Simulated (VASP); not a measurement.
Runs of VASP 6.6.1 on C. The structure is that of space group Fd-3m (No. 227), or close to it. The cells are those of the table. 

```tsv
cell	gap on the mesh (eV)	pressure (GPa)
a = 2.525 Å, angles 60.0°, 2 atoms	4.14	0.0
a = 2.599 Å, angles 60.0°, 2 atoms	(b)	-31.9
a = 2.575 Å, angles 60.0°, 2 atoms	4.01	-22.7
a = 2.447 Å, angles 60.0°, 2 atoms	4.36	(a)
```

Alike in all rows: level PBE; potentials or basis VASP PAW PBE potentials, release 64 (C); no spin polarisation; k mesh 12 × 12 × 12; cutoff (eV) 600.

Problem. Fill in the values left out.

Solution. (a) 48.8; (b) 3.95.

Caveats: the cell stands under tension (at least some runs); the cell stands under pressure (at least some runs).

A k mesh can miss the band edges.

Cost: 4 timed runs behind this (PBE single point; inputs of 2 atoms) needed 3.8 to 10 s of wall time each, on one MPI rank of Intel Xeon 8481C. Launch command: `mpirun -np 1 vasp_std > vasp.out`. The hosts were shared with other jobs.
